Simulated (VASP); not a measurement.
# TmB3Au (P4_2/mcm) in VASP: single point with PBE

Aim: the single point of TmB3Au with PBE.

All numbers are computed with VASP 6.6.1; they aren't measurements. Logs are shortened: lines on timing, memory, paths and dates and some standing lists are left out, and cuts for length are marked.

### Step 1. The cell of the first run

Symmetry: P4_2/mcm, No. 132, tetragonal system. Conventional cell: a = 6.237 Å, b = 6.237 Å, c = 9.379 Å, α = 90.00°, β = 90.00°, γ = 90.00°. Tm (site symmetry mmm) has 4 B at 2.34 to 2.40 Å within 3.1 Å. B (site symmetry m2m) has 1 Au at 2.01 Å and 1 Tm at 2.40 Å within 2.7 Å. B (site symmetry -42m) has 2 Tm at 2.34 Å within 3.1 Å. Within 2.7 Å of Au (site symmetry mmm) lie 2 B at 2.01 Å.

The cell was generated, and may not be a known phase.

### Step 2. Single point, PBE

Contents of INCAR:

```
PREC = Accurate
ENCUT = 500
EDIFF = 1E-6
ISMEAR = 0
SIGMA = 0.2
LREAL = F
LASPH = T
NELM = 200
ALGO = Normal
ISIF = 2
LWAVE = F
LCHARG = F
GGA = PE
NBANDS = 40
GGA_COMPAT = F
LMAXMIX = 6
```

Contents of KPOINTS:

```
Automatic mesh
0
Gamma
  4 4 3
```

Contents of POSCAR:

```
TmB3Au
1.0
    6.2365310388      0.0000000000      0.0000000000
    0.0000000000      6.2365310388      0.0000000000
    0.0000000000      0.0000000000      9.3785529928
Tm B Au
2 6 2
Direct
    0.5000000000      0.5000000000      0.0000000000
    0.5000000000      0.5000000000      0.5000000000
    0.7717657848      0.7717657848      0.5000000000
    0.2282342152      0.2282342152      0.5000000000
    0.2282342152      0.7717657848      0.0000000000
    0.7717657848      0.2282342152      0.0000000000
    0.5000000000      0.5000000000      0.2500000000
    0.5000000000      0.5000000000      0.7500000000
    0.0000000000      0.0000000000      0.0000000000
    0.0000000000      0.0000000000      0.5000000000
```

Potentials or basis: VASP PAW PBE potentials, release 64 (Tm_3, B, Au), 4f in core.

Launch:

```
cat potpaw_PBE.64/Tm_3/POTCAR potpaw_PBE.64/B/POTCAR potpaw_PBE.64/Au/POTCAR > POTCAR
mpirun -np 1 vasp_std > vasp.out
```

OUTCAR:

```text
PREC = Accurate
   ENCUT = 500
   EDIFF = 1E-6
   ISMEAR = 0
   LREAL = F
   LASPH = T
   NELM = 200
   ISIF = 2
   GGA = PE

 ion  position               nearest neighbor table
   1  0.500  0.500  0.000-   7 2.34   8 2.34   5 2.40   6 2.40
   2  0.500  0.500  0.500-   7 2.34   8 2.34   3 2.40   4 2.40
   3  0.772  0.772  0.500-  10 2.01   2 2.40
   4  0.228  0.228  0.500-  10 2.01   2 2.40
   5  0.228  0.772  0.000-   9 2.01   1 2.40
   6  0.772  0.228  0.000-   9 2.01   1 2.40
   7  0.500  0.500  0.250-   1 2.34   2 2.34
   8  0.500  0.500  0.750-   1 2.34   2 2.34
   9  0.000  0.000  0.000-   5 2.01   6 2.01
  10  0.000  0.000  0.500-   3 2.01   4 2.01

  LATTYP: Found a simple tetragonal cell.
 ALAT       =     6.2365310388
 C/A-ratio  =     1.5038092386

  Lattice vectors:

 A1 = (   6.2365310388,   0.0000000000,   0.0000000000)
 A2 = (   0.0000000000,   6.2365310388,   0.0000000000)
 A3 = (   0.0000000000,   0.0000000000,   9.3785529928)

Analysis of symmetry for initial positions (statically):
=====================================================================
 Subroutine PRICEL returns:
 Original cell was already a primitive cell.

 Routine SETGRP: Setting up the symmetry group for a
 simple tetragonal supercell.

 Subroutine GETGRP returns: Found 16 space group operations
 (whereof  8 operations were pure point group operations)
 out of a pool of 16 trial point group operations.

The static configuration has the point symmetry D_2h.
 The point group associated with its full space group is D_4h.

Analysis of symmetry for dynamics (positions and initial velocities):
=====================================================================
 Subroutine PRICEL returns:
 Original cell was already a primitive cell.

 Routine SETGRP: Setting up the symmetry group for a
 simple tetragonal supercell.

 Subroutine GETGRP returns: Found 16 space group operations
 (whereof  8 operations were pure point group operations)
 out of a pool of 16 trial point group operations.

The dynamic configuration has the point symmetry D_2h.
 The point group associated with its full space group is D_4h.

 Subroutine INISYM returns: Found 16 space group operations
 (whereof  8 operations are pure point group operations),
 and found     1 'primitive' translations

----------------------------------------------------------------------------------------

[... 102 lines left out ...]
   ISYM   =      2    0-nonsym 1-usesym 2-fastsym
   POTIM  = 0.5000    time-step for ionic-motion
   TEBEG  =    0.0;   TEEND  =   0.0 temperature during run
   PSTRESS=    0.0 pullay stress
   NELECT =      58.0000    total number of electrons
   NUPDOWN=      -1.0000    fix difference up-down
   EMIN   =  10.00;   EMAX   =-10.00  energy-range for DOS
   EFERMI =   0.00;   METHOD = LEGACY
   ISMEAR =     0;   SIGMA  =   0.20  broadening in eV -4-tet -1-fermi 0-gaus
   EFERMI_NEDOS =   21; number of points for ismear=-14 and -15
   IALGO  =     38    algorithm
   IMIX   =      4    mixing-type and parameters
     AMIX     =   0.40;   BMIX     =  1.00
     AMIX_MAG =   1.60;   BMIX_MAG =  1.00
  volume/ion in A,a.u.               =      36.48       246.16
  Fermi-wavevector in a.u.,A,eV,Ry     =   0.886904  1.676006 10.702336  0.786599
  Thomas-Fermi vector in A             =   2.008132
   LORBIT       =      0    0 simple, 1 ext, 2 COOP (PROOUT), +10 PAW based schemes
   GGA     = PE    functional components
   LHFCALC =     F    Hartree Fock is set to
   AEXX    =    0.0000 exact exchange contribution
   IVDW    =     0    specifies the selected vdW correction
   LEPSILON=     F    determine dielectric tensor
   LRPA    =     F    only Hartree local field effects (RPA)
 non-spin polarized calculation
 Gauss-broadening in eV      SIGMA  =   0.20
  energy-cutoff  :      500.00
  volume of cell :      364.77
 maximum number of plane-waves:      9343
 NGX is ok and might be reduce to    48

 number of electron      58.0000003 magnetization

 Free energy of the ion-electron system (eV)
  ---------------------------------------------------
  ext. energy  EPLUGINS =         0.00000000
  ---------------------------------------------------
  free energy    TOTEN  =       -33.12783378 eV

  energy without entropy =      -32.93239644  energy(sigma->0) =      -33.03011511

 E-fermi :  -0.8711     XC(G=0):  -6.6196

 val. band max:       -0.8843741037   @ k =   0.2500   0.0000   0.3333
 cond. band min:      -0.8364045283   @ k =   0.2500   0.0000   0.0000
 fundamental gap:      0.0479695754
 Fermi energy:        -0.8711287276

 k-point     1 :       0.0000    0.0000    0.0000
  band No.  band energies     occupation
      1     -25.9825      2.00000
      2     -25.9825      2.00000
      3     -25.5541      2.00000
      4     -25.5438      2.00000
      5     -25.4792      2.00000
      6     -25.4792      2.00000
[... 505 lines left out ...]
     39       1.9553      0.00000
     40       2.0025      0.00000

------------------------ aborting loop because EDIFF is reached ----------------------------------------

  FORCE on cell =-STRESS in cart. coord.  units (eV):
  Direction    XX          YY          ZZ          XY          YZ          ZX
  --------------------------------------------------------------------------------------
  -------------------------------------------------------------------------------------
  Total       -0.0284263     -0.0284263      0.5448912      0.0000000      0.0000000      0.0000000
  in kB       -0.1248558     -0.1248558      2.3933068      0.0000000      0.0000000      0.0000000
  external PRESSURE =       0.7145317 kB  Pullay stress =       0.0000000 kB

 VOLUME and BASIS-vectors are now :
 -----------------------------------------------------------------------------
  energy-cutoff  :      500.00
  volume of cell :      364.77
      direct lattice vectors                 reciprocal lattice vectors
     6.236531039  0.000000000  0.000000000     0.160345550  0.000000000  0.000000000
     0.000000000  6.236531039  0.000000000     0.000000000  0.160345550  0.000000000
     0.000000000  0.000000000  9.378552993     0.000000000  0.000000000  0.106626257

 POSITION                                       TOTAL-FORCE (eV/Angst)
 -----------------------------------------------------------------------------------
      3.11827      3.11827      0.00000         0.000000      0.000000     -0.000000
      3.11827      3.11827      4.68928         0.000000      0.000000     -0.000000
      4.81314      4.81314      4.68928         0.062127      0.062127     -0.000000
      1.42339      1.42339      4.68928        -0.062127     -0.062127      0.000000
      1.42339      4.81314      0.00000        -0.062127      0.062127     -0.000000
      4.81314      1.42339      0.00000         0.062127     -0.062127      0.000000
      3.11827      3.11827      2.34464         0.000000      0.000000     -0.000000
      3.11827      3.11827      7.03391         0.000000     -0.000000      0.000000
      0.00000      0.00000      0.00000         0.000000      0.000000     -0.000000
      0.00000      0.00000      4.68928         0.000000      0.000000     -0.000000
 -----------------------------------------------------------------------------------
    total drift:                               -0.000000     -0.000000      0.000000

  FREE ENERGIE OF THE ION-ELECTRON SYSTEM (eV)
  ---------------------------------------------------
  free  energy   TOTEN  =       -33.1278337834 eV

  energy  without entropy=      -32.9323964425  energy(sigma->0) =      -33.03011511
```

Run time: 3.2 min. Hardware: 1 thread of Intel Xeon Platinum 8559C (Emerald Rapids), shared host; peak memory 0.47 GiB.

Results:

```yaml
Free_energy: -33.1278 eV
Pressure: 0.1 GPa
Largest_force: 0.088 eV/Å
Band_gap_on_the_k_mesh: zero (bands 29 and 30 overlap by 0.62 eV)
```

Forces on the atoms (eV/Å):
```
Tm   0.000  0.000  0.000
Tm   0.000  0.000  0.000
B    0.062  0.062  0.000
B   -0.062 -0.062  0.000
B   -0.062  0.062  0.000
B    0.062 -0.062  0.000
B    0.000  0.000  0.000
B    0.000  0.000  0.000
Au   0.000  0.000  0.000
Au   0.000  0.000  0.000
```

Levels at points of the mesh, in eV from the Fermi level:
```csv
k point,band 27,band 28,band 29,band 30,band 31,band 32
"(0.00, 0.00, 0.00)",-0.53,0.42,0.42,0.42,0.46,0.57
"(0.50, 0.00, 0.00)",-0.74,-0.67,-0.58,-0.19,-0.09,0.96
"(0.50, 0.50, 0.00)",-0.65,-0.50,-0.50,0.32,0.68,0.68
```

Caveat: spin-orbit coupling is left out, which moves the levels of the heavy elements; the 4f electrons are frozen in the core, so they carry no moment and show no levels. Spin polarisation is off, so any magnetic state and its effect on volume and gap are missing.

The gap in the log of VASP goes by the Fermi energy; the results here count the filled bands.